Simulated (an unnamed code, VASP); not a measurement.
Two plane-wave programs on SiAg2HgSe4

Contents of POSCAR:

```
SiAg2HgSe4
1.0
   -3.0168599295      3.0168599295      5.6952395352
    3.0168599295     -3.0168599295      5.6952395352
    3.0168599295      3.0168599295     -5.6952395352
Ag Hg Si Se
2 1 1 4
Direct
    0.0000000000      0.0000000000      0.0000000000
    0.7500000000      0.2500000000      0.5000000000
    0.2500000000      0.7500000000      0.5000000000
    0.5000000000      0.5000000000      0.0000000000
    0.1616127497      0.6066484088      0.9937243983
    0.3933515912      0.3870759896      0.5549643409
    0.6129240104      0.1678883513      0.0062756017
    0.8321116487      0.8383872503      0.4450356591
```

INCAR.step1

```
ALGO     = Normal         # electronic algorithm
EDIFF    = 1E-4           # SCF threshold, eV
ENCUT    = 520            # plane-wave cutoff, eV
GGA      = PE             # functional
ISMEAR   = 0              # smearing method
LASPH    = True           # aspherical terms in the spheres
LCHARG   = False          # write CHGCAR
LREAL    = False          # projectors in reciprocal space
LWAVE    = True           # write WAVECAR
NBANDS   = 41             # bands
NELM     = 100            # most SCF steps
PREC     = Accurate       # precision mode
SIGMA    = 0.01           # smearing width, eV
```

File INCAR.step2:

```
ALGO     = Normal         # electronic algorithm
EDIFF    = 1E-7           # SCF threshold, eV
ENCUT    = 520            # plane-wave cutoff, eV
ISIF     = 2              # what is computed and relaxed
ISMEAR   = 0              # smearing method
ISTART   = 1            
LASPH    = True           # aspherical terms in the spheres
LCHARG   = True           # write CHGCAR
LELF     = True           # ELF
LMIXTAU  = True         
LREAL    = False          # projectors in reciprocal space
LVHAR    = True         
LWAVE    = False          # write WAVECAR
METAGGA  = R2SCAN         # meta-GGA
NBANDS   = 41             # bands
NELM     = 100            # most SCF steps
PREC     = Accurate       # precision mode
SIGMA    = 0.01           # smearing width, eV
```

File KPOINTS:

```
k-points
0
Gamma
  6 6 6
```

Input for the unnamed code:

```yaml
crystal:
  lattice:
    - [-3.0168599295, 3.0168599295, 5.6952395352]
    - [3.0168599295, -3.0168599295, 5.6952395352]
    - [3.0168599295, 3.0168599295, -5.6952395352]
  atoms:
    - { symbol: Ag, position: [0.0, 0.0, 0.0] }
    - { symbol: Ag, position: [0.75, 0.25, 0.5] }
    - { symbol: Hg, position: [0.25, 0.75, 0.5] }
    - { symbol: Si, position: [0.5, 0.5, 0.0] }
    - { symbol: Se, position: [0.1616127497, 0.6066484088, 0.9937243983] }
    - { symbol: Se, position: [0.3933515912, 0.3870759896, 0.5549643409] }
    - { symbol: Se, position: [0.6129240104, 0.1678883513, 0.0062756017] }
    - { symbol: Se, position: [0.8321116487, 0.8383872503, 0.4450356591] }
kpoints:
  mp_grid: { grid: [6, 6, 6] }
hamiltonian:
  xc: r2scan
scf:
  occupations: { method: fixed }
  n_extra_bands: 6
output:
  forces: true
  stress: true
  eigenvalues: true
```

Alike in both runs: task single point; functional r2SCAN; k mesh 6 × 6 × 6; no spin polarisation.

|  | VASP | unnamed code |
| --- | --- | --- |
| version | VASP 6.6.1 | unnamed code |
| potentials or method | VASP PAW PBE potentials, release 64 (Ag, Hg, Si, Se) | plane waves, PAW |
| plane-wave cutoff (eV) | 520 | 500 |
| occupations | gaussian, width 0.01 eV | fixed |
| valence electrons in the cell | 62 | 126 |

```csv
,VASP,unnamed code,unnamed code less VASP
gap on the k mesh at the Fermi level (eV),0.73,0.75,+0.018
pressure (GPa),0.0,0.0,-0.01
rms of the force components (eV/Å),0.012,0.000,-0.0119
```

VASP's potentials were made for PBE, not for r2SCAN. Atom by atom the forces differ by 0.012 eV/Å (rms over components). VASP's potentials hold 62 valence electrons a cell and the unnamed code's 126, so a difference there can come from the potentials and not from the codes.

Spin-orbit coupling is off throughout.

Run times:

- unnamed code: 64 s of wall time on 2 threads of an Arm Neoverse V1, started by `dft run input.yaml --threads 2 --pin off --max-ram 3686MiB --backend cpu --events-out ev --progress --plain --runs-dir out`.

Each run was timed once on a host shared with other jobs, which can slow it. A time includes anything else that the run computed. The unnamed code was a development build. These times show the scale of the cost.
